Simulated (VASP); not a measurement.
Here is a VASP 6.6.1 calculation.

INCAR

```
PREC = Accurate ; ENCUT = 520
EDIFF = 1E-6 ; ISMEAR = 0
SIGMA = 0.15 ; LREAL = False
LASPH = True ; NELM = 80
ALGO = Normal ; ISIF = 2
LWAVE = False ; LCHARG = False
GGA = PE ; NBANDS = 29
```

File KPOINTS:

```
regular mesh
0
Gamma
  4 4 2
```

File POSCAR:

```
Ca2ZrN2
1.0
    3.5676298696      0.0000000000      0.0000000000
   -1.7838149348      3.0896580984      0.0000000000
    0.0000000000      0.0000000000      9.3088052902
Ca Zr N
2 1 2
Direct
    0.6666666667      0.3333333333      0.1447927773
    0.6666666667      0.3333333333      0.8552072227
    0.0000000000      0.0000000000      0.5000000000
    0.0000000000      0.0000000000      0.0000000000
    0.3333333333      0.6666666667      0.5000000000
```

Potentials or basis: VASP PAW PBE potentials, release 64 (Ca_sv, Zr_sv, N).

Launch:

```sh
$ cat potpaw_PBE.64/Ca_sv/POTCAR potpaw_PBE.64/Zr_sv/POTCAR potpaw_PBE.64/N/POTCAR > POTCAR
$ mpirun -np 1 vasp_std > vasp.out
```

(1) Predict the largest force.

(2) Estimate the pressure.

(3) Predict the band gap on the k mesh.

Answers

(1) 0.120 eV/Å.

(2) 0.2 GPa.

(3) 0.22 eV (least direct gap 0.36 eV).

Caveat: the k points lie up to 0.51 Å⁻¹ apart.

Timing: the PBE single point behind this (5 atoms in its input) took 30 s on one MPI rank of virtual AMD Turin. The host was shared with other jobs, which can slow a run.
